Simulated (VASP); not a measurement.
A run of VASP 6.6.1 is set up as follows.

Contents of INCAR:

```
SYSTEM = Si2BiTe5
ALGO = Normal
EDIFF = 1E-6
ENCUT = 500
GGA = PE
GGA_COMPAT = .False.
ISIF = 2
ISMEAR = 0
LASPH = .True.
LCHARG = .True.
LELF = .True.
LREAL = .False.
LVHAR = .True.
LWAVE = .False.
NBANDS = 36
NELM = 120
PREC = Accurate
SIGMA = 0.2
```

Contents of KPOINTS:

```
k-points
0
Gamma
  3 3 3
  0 0 0
```

File POSCAR:

```
Si2BiTe5
1.0
    0.0000000000      5.7554130738      5.7554130738
    5.7554130738      0.0000000000      5.7554130738
    5.7554130738      5.7554130738      0.0000000000
Si Bi Te
2 1 5
Direct
    0.5000000000      0.5000000000      0.5000000000
    0.7500000000      0.7500000000      0.7500000000
    0.2500000000      0.2500000000      0.2500000000
    0.6250041719      0.6250041719      0.6250041719
    0.6250041719      0.6250041719      0.1249874842
    0.6250041719      0.1249874842      0.6250041719
    0.1249874842      0.6250041719      0.6250041719
    0.0000000000      0.0000000000      0.0000000000
```

Potentials or basis: VASP PAW PBE potentials, release 64 (Si, Bi_d, Te).

Run with:

```bash
$ cat potpaw_PBE.64/Si/POTCAR potpaw_PBE.64/Bi_d/POTCAR potpaw_PBE.64/Te/POTCAR > POTCAR
$ mpirun -np 1 vasp_std > vasp.out
```

Q: What does it give for the band gap on the k mesh?

A: Zero (an odd number of electrons rules out a gap without spin polarisation).

Q: Estimate the pressure.

A: 0.4 GPa.

Caveat: spin-orbit coupling is left out, which moves the levels of the heavy elements; an odd number of electrons without spin polarisation forces a metal; a magnetic or distorted state may lie lower.

The PBE single point behind this (8 atoms in its input) took 3.1 min of wall time on one MPI rank of Intel Xeon (Emerald Rapids). The host was shared with other jobs.
